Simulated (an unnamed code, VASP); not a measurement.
## One calculation of Hf27H2O54, two programs

```
CELL_PARAMETERS angstrom
10.77631 0.00000 0.00000
5.38815 9.33256 0.00000
0.00000 0.00000 22.83235
ATOMIC_POSITIONS crystal
Hf 0.11111 0.11111 0.14161
Hf 0.44444 0.11111 0.14161
Hf 0.77778 0.11111 0.14161
Hf 0.11111 0.44444 0.14161
Hf 0.44444 0.44444 0.14161
Hf 0.77778 0.44444 0.14161
Hf 0.11111 0.77778 0.14161
Hf 0.44444 0.77778 0.14161
Hf 0.77778 0.77778 0.14161
Hf 0.88590 0.22715 0.27199
Hf 0.22205 0.22344 0.26890
Hf 0.55060 0.22110 0.27027
Hf 0.89038 0.55942 0.26955
Hf 0.22307 0.55218 0.26820
Hf 0.54767 0.56183 0.26939
Hf 0.88968 0.88486 0.27108
Hf 0.21807 0.88821 0.26889
Hf 0.55745 0.88725 0.26851
Hf 0.99923 0.00138 0.39861
Hf 0.33519 0.99796 0.39804
Hf 0.66537 0.99884 0.39745
Hf 0.99491 0.33390 0.39799
Hf 0.32805 0.33482 0.39733
Hf 0.66564 0.33568 0.39869
Hf 0.00516 0.66270 0.39905
Hf 0.33283 0.66387 0.39776
Hf 0.66571 0.66685 0.39699
O 0.11287 0.11261 0.42861
O 0.44554 0.11721 0.43218
O 0.77900 0.10767 0.43202
O 0.10802 0.44837 0.43091
O 0.44659 0.44559 0.43156
O 0.77494 0.45019 0.43080
O 0.10920 0.78383 0.42886
O 0.43935 0.78089 0.42909
O 0.78385 0.77645 0.42965
O 0.88889 0.22222 0.17372
O 0.22222 0.22222 0.17372
O 0.55556 0.22222 0.17372
O 0.88889 0.55556 0.17372
O 0.22222 0.55556 0.17372
O 0.55556 0.55556 0.17372
O 0.88889 0.88889 0.17372
O 0.22222 0.88889 0.17372
O 0.55556 0.88889 0.17372
O 0.00096 0.00185 0.30190
O 0.33619 0.99649 0.30022
O 0.66762 0.00054 0.30301
O 0.00512 0.33637 0.30098
O 0.33856 0.32910 0.30157
O 0.66372 0.33884 0.30120
O 0.99786 0.66635 0.30131
O 0.33821 0.66320 0.30067
O 0.66625 0.66507 0.30471
O 0.11361 0.11139 0.23634
O 0.44840 0.10790 0.23592
O 0.78058 0.11213 0.23916
O 0.11062 0.44720 0.23709
O 0.44047 0.44664 0.23689
O 0.77659 0.44298 0.23797
O 0.11234 0.77336 0.23710
O 0.43725 0.77979 0.23584
O 0.77462 0.77795 0.23698
O 0.89526 0.21807 0.36676
O 0.22399 0.21847 0.36709
O 0.55384 0.22470 0.36749
O 0.89276 0.55985 0.36592
O 0.21979 0.55909 0.36727
O 0.55994 0.55036 0.36637
O 0.88638 0.88979 0.36628
O 0.22425 0.88991 0.36744
O 0.55578 0.88585 0.36587
O 0.00000 0.00000 0.10949
O 0.33333 0.00000 0.10949
O 0.66667 0.00000 0.10949
O 0.00000 0.33333 0.10949
O 0.33333 0.33333 0.10949
O 0.66667 0.33333 0.10949
O 0.00000 0.66667 0.10949
O 0.33333 0.66667 0.10949
O 0.66667 0.66667 0.10949
H 0.33300 0.66567 0.48654
H 0.44592 0.44791 0.47205
```

Alike in both runs: task single point; functional PBE; dispersion D3(BJ); k mesh 1 × 1 × 1; occupations gaussian, width 0.03 eV; no spin polarisation.

|  | VASP | unnamed code |
| --- | --- | --- |
| version | VASP 6.6.1 | unnamed code |
| potentials or method | VASP PAW PBE potentials, release 64 (Hf_pv, O, H) | scalar-relativistic, plane waves, PAW |
| plane-wave cutoff (eV) | 520 | 420 |
| valence electrons in the cell | 596 | 1028 |

|  | VASP | unnamed code | unnamed code less VASP |
| --- | --- | --- | --- |
| rms of the force components (eV/Å) | 0.696 | 0.686 | -0.0103 |

Atom by atom the forces differ by 0.054 eV/Å (rms over components). VASP's potentials hold 596 valence electrons a cell and the unnamed code's 1028, so a difference there can come from the potentials and not from the codes.

Neither program's run includes spin-orbit coupling.

How long it took:

- unnamed code: 2.3 s of wall time on 1 NVIDIA H100 GPU, with 4 threads of an AMD EPYC 7R13 (Zen 3).

Each run was timed once on a host shared with other jobs, which can slow it. A time includes anything else that the run computed. The unnamed code was a development build.
